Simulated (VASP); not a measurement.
The system is ScAu3.

```
CELL_PARAMETERS angstrom
0.00000 3.31449 3.31449
3.31449 0.00000 3.31449
3.31449 3.31449 0.00000
ATOMIC_POSITIONS crystal
Sc 0.00000 0.00000 0.00000
Au 0.25000 0.25000 0.25000
Au 0.75000 0.75000 0.75000
Au 0.50000 0.50000 0.50000
```

Base run:

```yaml
Program: VASP 6.6.1
Functional: LDA
Potentials_or_basis: VASP PAW LDA potentials, release 64 (Sc_sv, Au)
Cutoff: 500 eV
k_mesh: 7 × 7 × 7
Occupations: fermi-dirac, width 0.05 eV
Spin: non-collinear spin, zero start, spin-orbit coupling
Starting_moments: "[[0.0, 0.0, 0.0], [0.0, 0.0, 0.0], [0.0, 0.0, 0.0], [0.0, 0.0, 0.0]] μB"
```

Its results: pressure -8.6 GPa.

Q: The run is repeated on the same cell with these changes: spin from non-collinear spin, zero start, spin-orbit coupling to no spin polarisation; further incar settings from ALGO = Normal; EDIFF = 1e-06; NBANDS = 58 to ALGO = Normal; EDIFF = 1e-06; NBANDS = 30. What comes out?

A: Pressure -7.8 GPa.

Caveats: the cell stands under tension.

Wall times with 4 atoms in the input: LDA single point, 51 s; LDA single point with spin-orbit coupling, 4 min. They ran on one MPI rank of Intel Xeon (Emerald Rapids). Launch command of the longer: `mpirun -np 1 vasp_ncl > vasp.out`. Each time covers all that its run computed. The hosts were shared, so the times are rough.
